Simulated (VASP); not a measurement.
# CuO (C2/c) in VASP: single point with PBEsol+U

Aim: the single point of CuO with PBEsol+U.

Everything below comes from runs of VASP 6.6.1. Logs are shortened: lines on timing, memory, paths and dates and some standing lists are left out, and cuts for length are marked.

## 1. The cell of the first run

Symmetry: C2/c, No. 15, monoclinic system. The conventional cell has a = 4.683 Å, b = 3.421 Å, c = 5.129 Å, α = 90.00°, β = 99.57°, γ = 90.00°. Within 2.6 Å of Cu (site symmetry -1) lie 4 O at 1.95 to 1.96 Å. O (site symmetry 2) has 6 Cu at 1.95 to 2.78 Å and 6 O at 2.63 to 2.90 Å within 2.9 Å.

## 2. Single point, PBEsol+U

The input, INCAR:

```
SYSTEM = CuO
ALGO = Normal ; EDIFF = 1E-6
ENCUT = 600 ; GGA = PS
GGA_COMPAT = .FALSE. ; ISIF = 2
ISMEAR = 0 ; LASPH = .TRUE.
LCHARG = .FALSE. ; LDAU = .TRUE.
LDAUJ = 0 0 ; LDAUL = 2 -1
LDAUPRINT = 1 ; LDAUTYPE = 2
LDAUU = 5.8 0 ; LMAXMIX = 4
LREAL = .FALSE. ; LWAVE = .FALSE.
NBANDS = 25 ; NELM = 200
PREC = Accurate ; SIGMA = 0.05
```

The input, KPOINTS:

```
k-points
0
G
  8 8 5
  0 0 0
```

The input, POSCAR:

```
CuO
1.0
    2.3416500000     -1.7104000000      0.0000000000
    2.3416500000      1.7104000000      0.0000000000
   -0.8525100000      0.0000000000      5.0580600000
Cu O
2 2
Direct
    0.0000000000      0.5000000000      0.0000000000
    0.5000000000      0.0000000000      0.5000000000
    0.5821000000      0.4179000000      0.2500000000
    0.4179000000      0.5821000000      0.7500000000
```

Potentials or basis: VASP PAW PBE potentials, release 64 (Cu, O).

Run with:

```bash
$ cat potpaw_PBE.64/Cu/POTCAR potpaw_PBE.64/O/POTCAR > POTCAR
$ mpirun -np 1 vasp_std > vasp.out
```

OUTCAR:

```text
SYSTEM = CuO
   EDIFF = 1E-6
   ENCUT = 600
   GGA = PS
   ISIF = 2
   ISMEAR = 0
   LASPH = .TRUE.
   LREAL = .FALSE.
   NELM = 200
   PREC = Accurate

 ion  position               nearest neighbor table
   1  0.000  0.500  0.000-   3 1.95   4 1.95   4 1.96   3 1.96
   2  0.500  0.000  0.500-   4 1.95   3 1.95   4 1.96   3 1.96
   3  0.582  0.418  0.250-   2 1.95   1 1.95   2 1.96   1 1.96
   4  0.418  0.582  0.750-   1 1.95   2 1.95   2 1.96   1 1.96

  LATTYP: Found a base centered monoclinic cell.
 ALAT       =     4.6833000000
 B/A-ratio  =     0.7304251276
 C/A-ratio  =     1.0952533450
 COS(beta)  =    -0.1662007255

  Lattice vectors:

 A1 = (   2.3416500000,  -1.7104000000,   0.0000000000)
 A2 = (   2.3416500000,   1.7104000000,   0.0000000000)
 A3 = (  -0.8525100000,   0.0000000000,   5.0580600000)

Analysis of symmetry for initial positions (statically):
=====================================================================
 Subroutine PRICEL returns:
 Original cell was already a primitive cell.

 Routine SETGRP: Setting up the symmetry group for a
 base centered monoclinic supercell.

 Subroutine GETGRP returns: Found  4 space group operations
 (whereof  2 operations were pure point group operations)
 out of a pool of  4 trial point group operations.

The static configuration has the point symmetry S_2 .
 The point group associated with its full space group is C_2h.

Analysis of symmetry for dynamics (positions and initial velocities):
=====================================================================
 Subroutine PRICEL returns:
 Original cell was already a primitive cell.

 Routine SETGRP: Setting up the symmetry group for a
 base centered monoclinic supercell.

 Subroutine GETGRP returns: Found  4 space group operations
 (whereof  2 operations were pure point group operations)
 out of a pool of  4 trial point group operations.

The dynamic configuration has the point symmetry S_2 .
 The point group associated with its full space group is C_2h.

 Subroutine INISYM returns: Found  4 space group operations
 (whereof  2 operations are pure point group operations),
 and found     1 'primitive' translations

----------------------------------------------------------------------------------------

                                     Primitive cell

  volume of cell :      40.5167

  direct lattice vectors                    reciprocal lattice vectors
     2.341650000 -1.710400000  0.000000000     0.213524651 -0.292329280  0.035988482
     2.341650000  1.710400000  0.000000000     0.213524651  0.292329280  0.035988482
    -0.852510000  0.000000000  5.058060000     0.000000000  0.000000000  0.197704258

  length of vectors
     2.899791869  2.899791869  5.129399991     0.363791637  0.363791637  0.197704258

  position of ions in fractional coordinates (direct lattice)
     0.000000000  0.500000000  0.000000000
     0.500000000  0.000000000  0.500000000
     0.582100000  0.417900000  0.250000000
     0.417900000  0.582100000  0.750000000

  ion indices of the primitive-cell ions
   primitive index   ion index
                 1           1
                 2           2
                 3           3
                 4           4

----------------------------------------------------------------------------------------

 KPOINTS: k-points

Automatic generation of k-mesh.
 Grid dimensions read from file:
 generate k-points for:    8    8    5

 Generating k-lattice:

  Cartesian coordinates                     Fractional coordinates (reciprocal lattice)
     0.026690581 -0.036541160  0.004498560     0.125000000  0.000000000  0.000000000
     0.026690581  0.036541160  0.004498560     0.000000000  0.125000000  0.000000000
     0.000000000  0.000000000  0.039540852     0.000000000  0.000000000  0.200000000

  Length of vectors
     0.045473955  0.045473955  0.039540852
[... 53 lines left out ...]
   NELM   =    200;   NELMIN=  2; NELMDL= -5     # of ELM steps
   EDIFF  = 0.1E-05   stopping-criterion for ELM
   LREAL  =      F    real-space projection
   EDIFFG = 0.1E-04   stopping-criterion for IOM
   NSW    =      0    number of steps for IOM
   IBRION =     -1    ionic relax: 0-MD 1-quasi-New 2-CG
   NFREE  =      0    steps in history (QN), initial steepest desc. (CG)
   ISIF   =      2    stress and relaxation
   ISYM   =      2    0-nonsym 1-usesym 2-fastsym
   POTIM  = 0.5000    time-step for ionic-motion
   TEBEG  =    0.0;   TEEND  =   0.0 temperature during run
   PSTRESS=    0.0 pullay stress
   NELECT =      34.0000    total number of electrons
   NUPDOWN=      -1.0000    fix difference up-down
   EMIN   =  10.00;   EMAX   =-10.00  energy-range for DOS
   EFERMI =   0.00;   METHOD = LEGACY
   ISMEAR =     0;   SIGMA  =   0.05  broadening in eV -4-tet -1-fermi 0-gaus
   EFERMI_NEDOS =   21; number of points for ismear=-14 and -15
   IALGO  =     38    algorithm
   IMIX   =      4    mixing-type and parameters
     AMIX     =   0.40;   BMIX     =  1.00
     AMIX_MAG =   1.60;   BMIX_MAG =  1.00
  volume/ion in A,a.u.               =      10.13        68.35
  Fermi-wavevector in a.u.,A,eV,Ry     =   1.544152  2.918023 32.441786  2.384404
  Thomas-Fermi vector in A             =   2.649713
   LORBIT       =      0    0 simple, 1 ext, 2 COOP (PROOUT), +10 PAW based schemes
 LDA+U is selected, type is set to LDAUTYPE =  2
   angular momentum for each species LDAUL =     2   -1
   U (eV)           for each species LDAUU =   5.8  0.0
   J (eV)           for each species LDAUJ =   0.0  0.0
   GGA     = PS    functional components
   LHFCALC =     F    Hartree Fock is set to
   AEXX    =    0.0000 exact exchange contribution
   IVDW    =     0    specifies the selected vdW correction
   LEPSILON=     F    determine dielectric tensor
   LRPA    =     F    only Hartree local field effects (RPA)
 non-spin polarized calculation
 Gauss-broadening in eV      SIGMA  =   0.05
  energy-cutoff  :      600.00
  volume of cell :       40.52
 maximum number of plane-waves:      1367
   NGX = 11   NGY = 11   NGZ = 21

atom =   1  type =  1  l = 2

 onsite density matrix

spin component  1

  0.9578 -0.0099  0.0096  0.0067 -0.0026
 -0.0099  0.9100  0.0008  0.0775 -0.0246
  0.0096  0.0008  0.9715 -0.0020 -0.0007
  0.0067  0.0775 -0.0020  0.8652  0.0313
 -0.0026 -0.0246 -0.0007  0.0313  0.9578

spin component  2

  0.9578 -0.0099  0.0096  0.0067 -0.0026
 -0.0099  0.9100  0.0008  0.0775 -0.0246
  0.0096  0.0008  0.9715 -0.0020 -0.0007
  0.0067  0.0775 -0.0020  0.8652  0.0313
 -0.0026 -0.0246 -0.0007  0.0313  0.9578

 occupancies and eigenvectors

  o =  0.7962  v =  0.0724  0.5841 -0.0146 -0.7721  0.2393  0.0000  0.0000  0.0000  0.0000  0.0000      0.0000  0.0000  0.0000  0.0000  0.0000  0.0000  0.0000  0.0000  0.0000  0.0000
  o =  0.7962  v =  0.0000  0.0000  0.0000  0.0000  0.0000  0.0724  0.5841 -0.0146 -0.7721  0.2393      0.0000  0.0000  0.0000  0.0000  0.0000  0.0000  0.0000  0.0000  0.0000  0.0000
  o =  0.9530  v =  0.8717  0.1258 -0.4392  0.1701 -0.0488  0.0000  0.0000  0.0000  0.0000  0.0000      0.0000  0.0000  0.0000  0.0000  0.0000  0.0000  0.0000  0.0000  0.0000  0.0000
  o =  0.9530  v =  0.0000  0.0000  0.0000  0.0000  0.0000  0.8717  0.1258 -0.4392  0.1701 -0.0488      0.0000  0.0000  0.0000  0.0000  0.0000  0.0000  0.0000  0.0000  0.0000  0.0000
  o =  0.9667  v = -0.0175 -0.3350 -0.2346 -0.4893 -0.7701  0.0000  0.0000  0.0000  0.0000  0.0000      0.0000  0.0000  0.0000  0.0000  0.0000  0.0000  0.0000  0.0000  0.0000  0.0000
  o =  0.9667  v =  0.0000  0.0000  0.0000  0.0000  0.0000 -0.0175 -0.3350 -0.2346 -0.4893 -0.7701      0.0000  0.0000  0.0000  0.0000  0.0000  0.0000  0.0000  0.0000  0.0000  0.0000
  o =  0.9692  v =  0.0000  0.0000  0.0000  0.0000  0.0000 -0.0836  0.6981  0.2286  0.3348 -0.5842      0.0000  0.0000  0.0000  0.0000  0.0000  0.0000  0.0000  0.0000  0.0000  0.0000
  o =  0.9692  v = -0.0836  0.6981  0.2286  0.3348 -0.5842  0.0000  0.0000  0.0000  0.0000  0.0000      0.0000  0.0000  0.0000  0.0000  0.0000  0.0000  0.0000  0.0000  0.0000  0.0000
  o =  0.9772  v =  0.0000  0.0000  0.0000  0.0000  0.0000 -0.4770  0.2086 -0.8364  0.1529  0.0777      0.0000  0.0000  0.0000  0.0000  0.0000  0.0000  0.0000  0.0000  0.0000  0.0000
  o =  0.9772  v = -0.4770  0.2086 -0.8364  0.1529  0.0777  0.0000  0.0000  0.0000  0.0000  0.0000      0.0000  0.0000  0.0000  0.0000  0.0000  0.0000  0.0000  0.0000  0.0000  0.0000

atom =   2  type =  1  l = 2

 onsite density matrix

spin component  1

  0.9578 -0.0099 -0.0096 -0.0067  0.0026
 -0.0099  0.9100 -0.0008 -0.0775  0.0246
 -0.0096 -0.0008  0.9715 -0.0020 -0.0007
 -0.0067 -0.0775 -0.0020  0.8652  0.0313
  0.0026  0.0246 -0.0007  0.0313  0.9578

spin component  2

  0.9578 -0.0099 -0.0096 -0.0067  0.0026
 -0.0099  0.9100 -0.0008 -0.0775  0.0246
 -0.0096 -0.0008  0.9715 -0.0020 -0.0007
 -0.0067 -0.0775 -0.0020  0.8652  0.0313
  0.0026  0.0246 -0.0007  0.0313  0.9578

 occupancies and eigenvectors

  o =  0.7962  v = -0.0724 -0.5841 -0.0146 -0.7721  0.2393  0.0000  0.0000  0.0000  0.0000  0.0000      0.0000  0.0000  0.0000  0.0000  0.0000  0.0000  0.0000  0.0000  0.0000  0.0000
  o =  0.7962  v =  0.0000  0.0000  0.0000  0.0000  0.0000 -0.0724 -0.5841 -0.0146 -0.7721  0.2393      0.0000  0.0000  0.0000  0.0000  0.0000  0.0000  0.0000  0.0000  0.0000  0.0000
  o =  0.9530  v =  0.8717  0.1258  0.4392 -0.1701  0.0488  0.0000  0.0000  0.0000  0.0000  0.0000      0.0000  0.0000  0.0000  0.0000  0.0000  0.0000  0.0000  0.0000  0.0000  0.0000
  o =  0.9530  v =  0.0000  0.0000  0.0000  0.0000  0.0000  0.8717  0.1258  0.4392 -0.1701  0.0488      0.0000  0.0000  0.0000  0.0000  0.0000  0.0000  0.0000  0.0000  0.0000  0.0000
  o =  0.9667  v =  0.0175  0.3350 -0.2346 -0.4893 -0.7701  0.0000  0.0000  0.0000  0.0000  0.0000      0.0000  0.0000  0.0000  0.0000  0.0000  0.0000  0.0000  0.0000  0.0000  0.0000
  o =  0.9667  v =  0.0000  0.0000  0.0000  0.0000  0.0000  0.0175  0.3350 -0.2346 -0.4893 -0.7701      0.0000  0.0000  0.0000  0.0000  0.0000  0.0000  0.0000  0.0000  0.0000  0.0000
  o =  0.9692  v =  0.0000  0.0000  0.0000  0.0000  0.0000  0.0836 -0.6981  0.2286  0.3348 -0.5842      0.0000  0.0000  0.0000  0.0000  0.0000  0.0000  0.0000  0.0000  0.0000  0.0000
  o =  0.9692  v =  0.0836 -0.6981  0.2286  0.3348 -0.5842  0.0000  0.0000  0.0000  0.0000  0.0000      0.0000  0.0000  0.0000  0.0000  0.0000  0.0000  0.0000  0.0000  0.0000  0.0000
  o =  0.9772  v =  0.0000  0.0000  0.0000  0.0000  0.0000 -0.4770  0.2086  0.8364 -0.1529 -0.0777      0.0000  0.0000  0.0000  0.0000  0.0000  0.0000  0.0000  0.0000  0.0000  0.0000
  o =  0.9772  v = -0.4770  0.2086  0.8364 -0.1529 -0.0777  0.0000  0.0000  0.0000  0.0000  0.0000      0.0000  0.0000  0.0000  0.0000  0.0000  0.0000  0.0000  0.0000  0.0000  0.0000

 number of electron      33.9999982 magnetization

 Free energy of the ion-electron system (eV)
  ---------------------------------------------------
  ext. energy  EPLUGINS =         0.00000000
  ---------------------------------------------------
  free energy    TOTEN  =       -17.56861742 eV

  energy without entropy =      -17.56651754  energy(sigma->0) =      -17.56756748

 E-fermi :   4.9709     XC(G=0): -12.1165

 val. band max:        4.9657314078   @ k =   0.3750   0.0000   0.0000
 cond. band min:       4.9920290151   @ k =  -0.3750   0.3750   0.4000
 fundamental gap:      0.0262976073
 Fermi energy:         4.9709275628

 k-point     1 :       0.0000    0.0000    0.0000
  band No.  band energies     occupation
      1     -14.5062      2.00000
      2     -13.1422      2.00000
      3      -3.1245      2.00000
      4      -0.7491      2.00000
      5      -0.4671      2.00000
      6       0.5911      2.00000
[... 661 lines left out ...]
     24      19.8757      0.00000
     25      20.5434      0.00000

 [... further k-points ...]

------------------------ aborting loop because EDIFF is reached ----------------------------------------

  FORCE on cell =-STRESS in cart. coord.  units (eV):
  Direction    XX          YY          ZZ          XY          YZ          ZX
  --------------------------------------------------------------------------------------
  -------------------------------------------------------------------------------------
  Total       -1.7473819     -1.0889325     -2.3087042      0.0000000      0.0000000      0.0512956
  in kB      -69.0978893    -43.0603836    -91.2946290      0.0000000      0.0000000      2.0284162
  external PRESSURE =     -67.8176340 kB  Pullay stress =       0.0000000 kB

 VOLUME and BASIS-vectors are now :
 -----------------------------------------------------------------------------
  energy-cutoff  :      600.00
  volume of cell :       40.52
      direct lattice vectors                 reciprocal lattice vectors
     2.341650000 -1.710400000  0.000000000     0.213524651 -0.292329280  0.035988482
     2.341650000  1.710400000  0.000000000     0.213524651  0.292329280  0.035988482
    -0.852510000  0.000000000  5.058060000     0.000000000  0.000000000  0.197704258

 POSITION                                       TOTAL-FORCE (eV/Angst)
 -----------------------------------------------------------------------------------
      1.17083      0.85520      0.00000         0.000000      0.000000      0.000000
      0.74457     -0.85520      2.52903         0.000000      0.000000      0.000000
      2.12852     -0.28085      1.26452        -0.000000      0.288521      0.000000
      1.70227      0.28085      3.79354         0.000000     -0.288521      0.000000
 -----------------------------------------------------------------------------------
    total drift:                               -0.000000      0.000000     -0.000000

  FREE ENERGIE OF THE ION-ELECTRON SYSTEM (eV)
  ---------------------------------------------------
  free  energy   TOTEN  =       -17.5686174175 eV

  energy  without entropy=      -17.5665175350  energy(sigma->0) =      -17.56756748
```

It took 85 s on 1 thread of Oxide Virtual Turin-like, shared host; peak memory 0.2 GiB.

Results:

| Item | Value |
| --- | --- |
| Free energy | -17.5686 eV |
| Pressure | -6.8 GPa |
| Largest force | 0.289 eV/Å |
| Band gap on the k mesh | zero (bands 17 and 18 overlap by 0.62 eV) |

Forces in eV/Å, atoms in the order of the input:
```
Cu   0.000  0.000  0.000
Cu   0.000  0.000  0.000
O    0.000  0.289  0.000
O    0.000 -0.289  0.000
```

Stress tensor (GPa, compression positive):
```
-6.91  0.00  0.20
 0.00 -4.31  0.00
 0.20  0.00 -9.13
```

Eigenvalues of the final occupation matrices:
| site | spin | trace | eigenvalues |
| --- | --- | --- | --- |
| site 1 d | 1 | 4.66 | 0.80 0.95 0.97 0.97 0.98 |
| site 1 d | 2 | 4.66 | 0.80 0.95 0.97 0.97 0.98 |
| site 2 d | 1 | 4.66 | 0.80 0.95 0.97 0.97 0.98 |
| site 2 d | 2 | 4.66 | 0.80 0.95 0.97 0.97 0.98 |

Caveat: the cell stands under tension; the PAW data sets were made with another functional, which shifts forces and pressure a little; U without spin polarisation on a metal has little footing.

The gap in the log of VASP goes by the Fermi energy; the results here count the filled bands.